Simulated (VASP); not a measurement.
Wanted: the native input for a VASP 6.6.1 run.

| Item | Value |
| --- | --- |
| Task | single point |
| Functional | r2SCAN |
| Dispersion | rVV10 |
| Potentials or basis | VASP PAW PBE potentials, release 64 (Os) |
| Cutoff | 660 eV |
| k mesh | 18 × 18 × 10 |
| Occupations | gaussian, width 0.1 eV |
| Spin | no spin polarisation |
| Dipole correction | no |
| Further INCAR settings | ALGO = Normal; EDIFF = 1e-06; NBANDS = 15 |

Os:

```
Os
1.0
     2.72981    0.00000    0.00000
    -1.36490    2.36408    0.00000
     0.00000    0.00000    4.31421
Os
2
Direct
  0.33333 0.66667 0.25000
  0.66667 0.33333 0.75000
```

The input as run:

POSCAR

```
Os
1.0
    2.7298077927      0.0000000029      0.0000000000
   -1.3649038989      2.3640828945      0.0000000000
    0.0000000000      0.0000000000      4.3142058940
Os
2
Direct
    0.3333333333      0.6666666667      0.2500000000
    0.6666666667      0.3333333333      0.7500000000
```

INCAR.step1

```
SYSTEM = Os
ALGO = Normal
EDIFF = 1E-5
ENCUT = 660
GGA = PE
GGA_COMPAT = .FALSE.
ISMEAR = 0
LASPH = .TRUE.
LCHARG = .FALSE.
LREAL = .FALSE.
LWAVE = .TRUE.
NBANDS = 15
NELM = 120
PREC = Accurate
SIGMA = 0.1
```

INCAR.step2

```
SYSTEM = Os
ALGO = Normal
BPARAM = 11.95
CPARAM = 0.0093
EDIFF = 1E-6
ENCUT = 660
GGA_COMPAT = .FALSE.
ISIF = 2
ISMEAR = 0
ISTART = 1
IVDW_NL = 2
LASPH = .TRUE.
LCHARG = .FALSE.
LMIXTAU = .TRUE.
LREAL = .FALSE.
LUSE_VDW = .TRUE.
LWAVE = .FALSE.
METAGGA = R2SCAN
NBANDS = 15
NELM = 120
PREC = Accurate
SIGMA = 0.1
```

KPOINTS

```
k-points
0
G
  18 18 10
  0 0 0
```

Potentials or basis: VASP PAW PBE potentials, release 64 (Os).

The run is started by

```sh
$ cat potpaw_PBE.64/Os/POTCAR > POTCAR
$ cp INCAR.step1 INCAR
$ mpirun -np 1 vasp_std > vasp.out
$ cp INCAR.step2 INCAR
$ mpirun -np 1 vasp_std > vasp.out
```

Results of the run:

```json
{
  "Pressure": "2.5 GPa",
  "Band gap on the k mesh": "zero (bands 8 and 9 overlap by 4.12 eV)"
}
```

Caveat: the PAW data sets were made with another functional, which shifts forces and pressure a little; spin-orbit coupling is left out, which moves the levels of the heavy elements.

It took 9.8 min on 1 thread of Intel Xeon 8481C, with other jobs on the host, peak memory 0.34 GiB.
